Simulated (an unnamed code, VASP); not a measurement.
HfTi2Si2 in VASP and in the unnamed code

```
CELL_PARAMETERS angstrom
5.09843 0.00000 0.00000
0.00000 5.09843 0.00000
0.00000 0.00000 5.06909
ATOMIC_POSITIONS crystal
Hf 0.00000 0.00000 0.00000
Ti 0.00000 0.50000 0.00000
Ti 0.50000 0.00000 0.00000
Si 0.50000 0.50000 0.00000
Si 0.00000 0.00000 0.50000
```

Alike in both runs: functional PBE; k mesh 4 × 4 × 4; occupations gaussian, width 0.1 eV; no spin polarisation.

The unnamed code relaxed the structure, and its values are those at the end. VASP's run is a single point on that final structure, the one shown.

```csv
,VASP,unnamed code
version,VASP 6.6.1,unnamed code
potentials or method,"VASP PAW PBE potentials, release 64 (Hf_pv, Ti_sv, Si)","scalar-relativistic, plane waves, PAW"
plane-wave cutoff (eV),520,420
valence electrons in the cell,42,58
```

|  | VASP | unnamed code | unnamed code less VASP |
| --- | --- | --- | --- |
| gap on the k mesh at the Fermi level (eV) | none | none | - |
| pressure (GPa) | 0.0 | 0.1 | +0.06 |

A gap of «none» marks a metal or a gap that the smearing closes. VASP's potentials hold 42 valence electrons a cell and the unnamed code's 58, so a difference there can come from the potentials and not from the codes.

Spin-orbit coupling is off throughout.

How long it took:

- unnamed code: 44 s of wall time on 1 thread of an Arm Neoverse V2, started by `dft run input.yaml --threads 1 --pin off --max-ram 2560MiB --backend cpu --events-out ev --progress --plain --runs-dir out`.

Each time is that of a single run on a shared host, so it is rough. The unnamed code's time covers its whole relaxation, of 10 steps. The unnamed code was a development build.
